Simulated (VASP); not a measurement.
# SnTe in VASP: a series of runs, part 2 of 2

VASP 6.6.1. The steps go on from the part before.

**4. Single point, PBE+D3(BJ)**

This run uses another cell than the first one, of 39.88 Å³/atom.

Contents of INCAR:

```
SYSTEM = SnTe
PREC = Accurate ; ENCUT = 400
EDIFF = 1E-6 ; ISMEAR = 0
SIGMA = 0.3 ; LREAL = .FALSE.
LASPH = .TRUE. ; NELM = 120
ALGO = Normal ; ISIF = 2
LWAVE = .FALSE. ; LCHARG = .FALSE.
GGA = PE ; IVDW = 12
NBANDS = 28 ; GGA_COMPAT = .FALSE.
NELMDL = -8
```

Contents of KPOINTS:

```
Automatic mesh
0
G
  4 4 4
  0 0 0
```

Contents of POSCAR:

```
SnTe
1.0
    0.0000000000      3.1508500000      3.1508500000
    3.1508500000      0.0000000000      3.1508500000
    7.4564005384      7.4564005384     -1.1547005384
Sn Te
2 2
Direct
    0.0000000000      0.0000000000      0.0000000000
    0.0718655934      0.0718655934      0.3922016099
    0.5359327967      0.5359327967      0.1961008049
    0.6077983901      0.6077983901      0.5883024148
```

Potentials or basis: VASP PAW PBE potentials, release 64 (Sn_d, Te).

Launch:

```
$ cat potpaw_PBE.64/Sn_d/POTCAR potpaw_PBE.64/Te/POTCAR > POTCAR
$ mpirun -np 1 vasp_std > vasp.out
```

OUTCAR:

```text
SYSTEM = SnTe
   PREC = Accurate
   ENCUT = 400
   EDIFF = 1E-6
   ISMEAR = 0
   LREAL = .FALSE.
   LASPH = .TRUE.
   NELM = 120
   ISIF = 2
   GGA = PE
   IVDW = 12
   NELMDL = -8
 IVDW          = 12

 ion  position               nearest neighbor table
   1  0.000  0.000  0.000-   3 3.15   3 3.15   3 3.15
   2  0.072  0.072  0.392-   4 3.15   4 3.15   4 3.15   3 3.15   3 3.15   3 3.15
   3  0.536  0.536  0.196-   1 3.15   1 3.15   1 3.15   2 3.15   2 3.15   2 3.15
   4  0.608  0.608  0.588-   2 3.15   2 3.15   2 3.15

  LATTYP: Found a trigonal (rhomboedric) cell.
 ALAT       =     9.6267045175
 COS(alpha) =     0.8928726965

  Lattice vectors:

 A1 = (   7.4564005384,   4.3055505384,  -4.3055505384)
 A2 = (   4.3055505384,   4.3055505384,  -7.4564005384)
 A3 = (   4.3055505384,   7.4564005384,  -4.3055505384)

Analysis of symmetry for initial positions (statically):
=====================================================================
 Subroutine PRICEL returns:
 Original cell was already a primitive cell.

 Routine SETGRP: Setting up the symmetry group for a
 trigonal (rhombohedral) supercell.

 Subroutine GETGRP returns: Found  6 space group operations
 (whereof  6 operations were pure point group operations)
 out of a pool of 12 trial point group operations.

The static configuration has the point symmetry C_3v.

Analysis of symmetry for dynamics (positions and initial velocities):
=====================================================================
 Subroutine PRICEL returns:
 Original cell was already a primitive cell.

 Routine SETGRP: Setting up the symmetry group for a
 trigonal (rhombohedral) supercell.

 Subroutine GETGRP returns: Found  6 space group operations
 (whereof  6 operations were pure point group operations)
 out of a pool of 12 trial point group operations.

The dynamic configuration has the point symmetry C_3v.

 Subroutine INISYM returns: Found  6 space group operations
 (whereof  6 operations are pure point group operations),
 and found     1 'primitive' translations

----------------------------------------------------------------------------------------

                                     Primitive cell

  volume of cell :     159.5158

  direct lattice vectors                    reciprocal lattice vectors
     0.000000000  3.150850000  3.150850000    -0.147283179  0.170091498  0.147283179
     3.150850000  0.000000000  3.150850000     0.170091498 -0.147283179  0.147283179
     7.456400538  7.456400538 -1.154700538     0.062237430  0.062237430 -0.062237430

  length of vectors
     4.455974803  4.455974803 10.607975835     0.268915948  0.268915948  0.107798390

  position of ions in fractional coordinates (direct lattice)
     0.000000000  0.000000000  0.000000000
     0.071865593  0.071865593  0.392201610
     0.535932797  0.535932797  0.196100805
     0.607798390  0.607798390  0.588302415

  ion indices of the primitive-cell ions
   primitive index   ion index
                 1           1
                 2           2
                 3           3
                 4           4

----------------------------------------------------------------------------------------

 KPOINTS: Automatic mesh
[... 27 lines left out ...]
  0.500000  0.000000 -0.000000      3.000000
  0.250000  0.250000 -0.000000      6.000000
  0.500000  0.250000 -0.000000      6.000000
 -0.250000  0.250000  0.000000      6.000000
  0.000000  0.000000  0.250000      2.000000
  0.250000  0.000000  0.250000      6.000000
  0.500000  0.000000  0.250000      6.000000
 -0.250000  0.000000  0.250000      6.000000
  0.500000  0.250000  0.250000     12.000000
  0.000000  0.000000  0.500000      1.000000
  0.500000  0.000000  0.500000      3.000000
   k-points           NKPTS =     13   k-points in BZ     NKDIM =     13   number of bands    NBANDS=     28
   number of dos      NEDOS =    301   number of ions     NIONS =      4
   total plane-waves  NPLWV =  63000
   dimension x,y,z NGX =    30 NGY =   30 NGZ =   70
   dimension x,y,z NGXF=    60 NGYF=   60 NGZF=  140
   ions per type =               2   2
   NGX,Y,Z   is equivalent  to a cutoff of  11.19, 11.19, 10.97 a.u.
   NGXF,Y,Z  is equivalent  to a cutoff of  22.39, 22.39, 21.94 a.u.
 SYSTEM =  SnTe
   PREC   = accura    normal or accurate (medium, high low for compatibility)
   ISTART =      0    job   : 0-new  1-cont  2-samecut
   ICHARG =      2    charge: 1-file 2-atom 10-const
   ISPIN  =      1    spin polarized calculation?
   LNONCOLLINEAR =      F non collinear calculations
   LSORBIT =      F    spin-orbit coupling
   LASPH  =      T    aspherical Exc in radial PAW
   ENCUT  =  400.0 eV  29.40 Ry    5.42 a.u.   7.27  7.27 17.30*2*pi/ulx,y,z
   NELM   =    120;   NELMIN=  2; NELMDL= -8     # of ELM steps
   EDIFF  = 0.1E-05   stopping-criterion for ELM
   LREAL  =      F    real-space projection
   EDIFFG = 0.1E-04   stopping-criterion for IOM
   NSW    =      0    number of steps for IOM
   IBRION =     -1    ionic relax: 0-MD 1-quasi-New 2-CG
   NFREE  =      0    steps in history (QN), initial steepest desc. (CG)
   ISIF   =      2    stress and relaxation
   ISYM   =      2    0-nonsym 1-usesym 2-fastsym
   POTIM  = 0.5000    time-step for ionic-motion
   TEBEG  =    0.0;   TEEND  =   0.0 temperature during run
   PSTRESS=    0.0 pullay stress
   NELECT =      40.0000    total number of electrons
   NUPDOWN=      -1.0000    fix difference up-down
   EMIN   =  10.00;   EMAX   =-10.00  energy-range for DOS
   EFERMI =   0.00;   METHOD = LEGACY
   ISMEAR =     0;   SIGMA  =   0.30  broadening in eV -4-tet -1-fermi 0-gaus
   EFERMI_NEDOS =   21; number of points for ismear=-14 and -15
   IALGO  =     38    algorithm
   IMIX   =      4    mixing-type and parameters
     AMIX     =   0.40;   BMIX     =  1.00
     AMIX_MAG =   1.60;   BMIX_MAG =  1.00
  volume/ion in A,a.u.               =      39.88       269.12
  Fermi-wavevector in a.u.,A,eV,Ry     =   1.032350  1.950858 14.500357  1.065746
  Thomas-Fermi vector in A             =   2.166543
   LORBIT       =      0    0 simple, 1 ext, 2 COOP (PROOUT), +10 PAW based schemes
   GGA     = PE    functional components
   LHFCALC =     F    Hartree Fock is set to
   AEXX    =    0.0000 exact exchange contribution
   IVDW    =    12    specifies the selected vdW correction
   LEPSILON=     F    determine dielectric tensor
   LRPA    =     F    only Hartree local field effects (RPA)
 non-spin polarized calculation
 Gauss-broadening in eV      SIGMA  =   0.30
  energy-cutoff  :      400.00
  volume of cell :      159.52
 maximum number of plane-waves:      2940
 NGX is ok and might be reduce to    30

 number of electron      39.9999999 magnetization

 Free energy of the ion-electron system (eV)
  ---------------------------------------------------
  ext. energy  EPLUGINS =         0.00000000
  ---------------------------------------------------
  free energy    TOTEN  =       -14.42666559 eV

  energy without entropy =      -14.41059906  energy(sigma->0) =      -14.41863232

 E-fermi :   4.2329     XC(G=0):  -8.2850

 val. band max:        3.9150769067   @ k =   0.0000   0.0000   0.2500
 cond. band min:       4.3428178597   @ k =   0.0000   0.0000   0.0000
 fundamental gap:      0.4277409529
 Fermi energy:         4.2328501911

 k-point     1 :       0.0000    0.0000    0.0000
  band No.  band energies     occupation
      1     -17.7257      2.00000
      2     -17.7257      2.00000
      3     -17.7011      2.00000
      4     -17.7011      2.00000
      5     -17.6953      2.00000
      6     -17.1695      2.00000
[... 392 lines left out ...]
     27       8.0889      0.00000
     28       9.7915      0.00000

------------------------ aborting loop because EDIFF is reached ----------------------------------------

 Edisp (eV)   -1.37185

 E8    (eV) :    -0.6495

  FORCE on cell =-STRESS in cart. coord.  units (eV):
  Direction    XX          YY          ZZ          XY          YZ          ZX
  --------------------------------------------------------------------------------------
  -------------------------------------------------------------------------------------
  Total      -2.99036    -2.99036    -2.99036    -0.19901     0.19901     0.19901
  in kB     -30.03521   -30.03521   -30.03521    -1.99885     1.99885     1.99885
  external pressure =      -30.04 kB  Pullay stress =        0.00 kB

 VOLUME and BASIS-vectors are now :
 -----------------------------------------------------------------------------
  energy-cutoff  :      400.00
  volume of cell :      159.52
      direct lattice vectors                 reciprocal lattice vectors
     0.000000000  3.150850000  3.150850000    -0.147283179  0.170091498  0.147283179
     3.150850000  0.000000000  3.150850000     0.170091498 -0.147283179  0.147283179
     7.456400538  7.456400538 -1.154700538     0.062237430  0.062237430 -0.062237430

 POSITION                                       TOTAL-FORCE (eV/Angst)
 -----------------------------------------------------------------------------------
      0.00000      0.00000      0.00000         0.116972      0.116972     -0.116972
      3.15085      3.15085     -0.00000         1.012002      1.012002     -1.012002
      3.15085      3.15085      3.15085        -0.571942     -0.571942      0.571942
      6.30170      6.30170      3.15085        -0.557033     -0.557033      0.557033
 -----------------------------------------------------------------------------------
    total drift:                                0.000216      0.000216     -0.000291

  FREE ENERGIE OF THE ION-ELECTRON SYSTEM (eV)
  ---------------------------------------------------
  free  energy   TOTEN  =       -15.7985197850 eV

  energy  without entropy=      -15.7824532587  energy(sigma->0) =      -15.79048652
```

stdout:

```text
POSCAR found type information on POSCAR SnTe
 POSCAR found :  2 types and       4 ions
 scaLAPACK will be used
 LDA part: xc-table for (Slater+PW92), standard interpolation
 POSCAR, INCAR and KPOINTS ok, starting setup
 FFT: planning ... GRIDC
 FFT: planning ... GRID_SOFT
 FFT: planning ... GRID
 WAVECAR not read
 entering main loop
```

Run time: 45 s. Hardware: 1 thread of Intel Xeon 8481C, shared host; peak memory 0.25 GiB.

What came out:

```
Free energy                : -15.7985 eV
Largest force              : 1.753 eV/Å
Band gap on the k mesh     : 0.01 eV (least direct gap 0.31 eV)
Dispersion energy per atom : -0.343 eV
```

Forces in eV/Å, atoms in the order of the input:
```
Sn   0.117  0.117 -0.117
Sn   1.012  1.012 -1.012
Te  -0.572 -0.572  0.572
Te  -0.557 -0.557  0.557
```

Levels at points of the mesh, in eV from the valence-band top:
```tsv
k point	band 18	band 19	band 20	band 21	band 22	band 23
(0.00, 0.00, 0.00)	-0.66	-0.66	0.00	0.31	1.20	1.20
(0.50, 0.00, 0.00)	-1.90	-1.29	-0.80	0.01	0.88	1.26
(0.00, 0.00, 0.50)	-0.95	-0.67	-0.67	0.93	1.29	1.29
(0.50, 0.00, 0.50)	-2.15	-1.42	-1.37	0.76	1.53	1.78
```

Caveat: three body term missing; so wide a smearing shifts energies and pressures; semilocal functionals underestimate gaps, and a narrow one can read as zero; spin-orbit coupling is left out, which moves the levels of the heavy elements.

**5. The runs side by side**

```tsv
cell	gap on the mesh (eV)	largest force (eV/Å)
a = 4.456, b = 4.456, c = 9.746 Å, angles 62.8, 62.8, 60.0°, 4 atoms	none	1.38
a = 4.456, b = 4.456, c = 11.493 Å, angles 67.2, 67.2, 60.0°, 4 atoms	0.46	1.79
a = 4.456, b = 4.456, c = 10.608 Å, angles 65.2, 65.2, 60.0°, 4 atoms	0.01	1.75
```

Alike in all rows: task single point; level PBE+D3(BJ); potentials or basis VASP PAW PBE potentials, release 64 (Sn_d, Te); no spin polarisation; k mesh 4 × 4 × 4; cutoff (eV) 400; smearing gaussian 0.3 eV.

Caveats: some runs use coarse meshes; three body term missing; so wide a smearing shifts energies and pressures; spin-orbit coupling is left out, which moves the levels of the heavy elements; semilocal functionals underestimate gaps, and a narrow one can read as zero (at least some runs).

Total energies depend on the potentials used, so only differences within one code and one set of settings carry meaning.

The gap in the log of VASP goes by the Fermi energy; the results here count the filled bands.